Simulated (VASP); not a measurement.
Runs of VASP 6.6.1 on BaTiO3. The structure is that of space group Pm-3m (No. 221), or close to it. The cells are those of the table. 

```tsv
cell	gap on the mesh (eV)	pressure (GPa)
a = 4.074, b = 4.074, c = 3.946 Å, 5 atoms	2.02	-2.6
a = 4.074, b = 4.074, c = 3.940 Å, 5 atoms	2.02	(a)
a = 4.114, b = 4.114, c = 3.916 Å, 5 atoms	1.96	(b)
a = 4.034, b = 4.034, c = 3.970 Å, 5 atoms	2.09	-0.5
```

Alike in all rows: task single point; level r2SCAN; potentials or basis VASP PAW PBE potentials, release 64 (Ba_sv, Ti_sv, O); no spin polarisation; k mesh 8 × 8 × 8; cutoff (eV) 520; smearing gaussian 0.02 eV.

Question: Estimate the missing entries.

Answer: (a) -2.4; (b) -4.2.

Caveats: the PAW data sets were made with another functional, which shifts forces and pressure a little; spin-orbit coupling is left out, which moves the levels of the heavy elements; the stress differs along the axes, from -5 to 1 GPa (at least some runs); the stress differs along the axes, from -5 to 2 GPa (at least some runs); the stress differs along the axes, from -7 to 2 GPa (at least some runs).

A k mesh can miss the band edges, and the runs leave out spin-orbit coupling on Ba.

Run times: 4 timed runs behind this (r2SCAN single point; inputs of 5 atoms) took 8.5 to 11 min of wall time each, on one MPI rank of Intel Xeon Platinum 8259CL (Skylake/Cascade Lake). Launch command: `mpirun -np 1 vasp_std > vasp.out`. The hosts were shared, so the times are rough.
